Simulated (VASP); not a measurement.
A run of VASP 6.6.1 is set up as follows.

The input INCAR:

```
SYSTEM = HfTi
PREC = Accurate
ENCUT = 500
EDIFF = 1E-6
ISMEAR = 1
SIGMA = 0.05
LREAL = .FALSE.
LASPH = .TRUE.
NELM = 120
ALGO = Normal
ISIF = 2
LWAVE = .FALSE.
LCHARG = .FALSE.
GGA = CA
NBANDS = 18
GGA_COMPAT = .FALSE.
```

KPOINTS

```
regular mesh
0
G
  13 13 7
  0 0 0
```

Contents of POSCAR:

```
HfTi
1.0
    3.0861483000      0.0000000000      0.0000000000
   -1.5430741500      2.6726828300      0.0000000000
    0.0000000000      0.0000000000      4.7970642777
Hf Ti
1 1
Direct
    0.6666666667      0.3333333333      0.5000000000
    0.3333333333      0.6666666667      0.0000000000
```

Potentials or basis: VASP PAW LDA potentials, release 64 (Hf_pv, Ti_sv).

Launch:

```bash
$ cat potpaw_LDA.64/Hf_pv/POTCAR potpaw_LDA.64/Ti_sv/POTCAR > POTCAR
$ mpirun -np 1 vasp_std > vasp.out
```

**Question.** What does it give for the band gap on the k mesh?

**Answer.** Zero (bands 11 and 12 overlap by 1.06 eV).

**Question.** Estimate the pressure.

**Answer.** -6.9 GPa.

Stress tensor (GPa, compression positive):
```
-7.10  0.00  0.00
 0.00 -7.10  0.00
 0.00  0.00 -6.52
```

Caveat: the cell stands under tension; spin-orbit coupling is left out, which moves the levels of the heavy elements.

The LDA single point behind this (2 atoms in its input) took 46 s of wall time on one MPI rank of Intel Xeon (Emerald Rapids). The host was shared, so the time is rough.
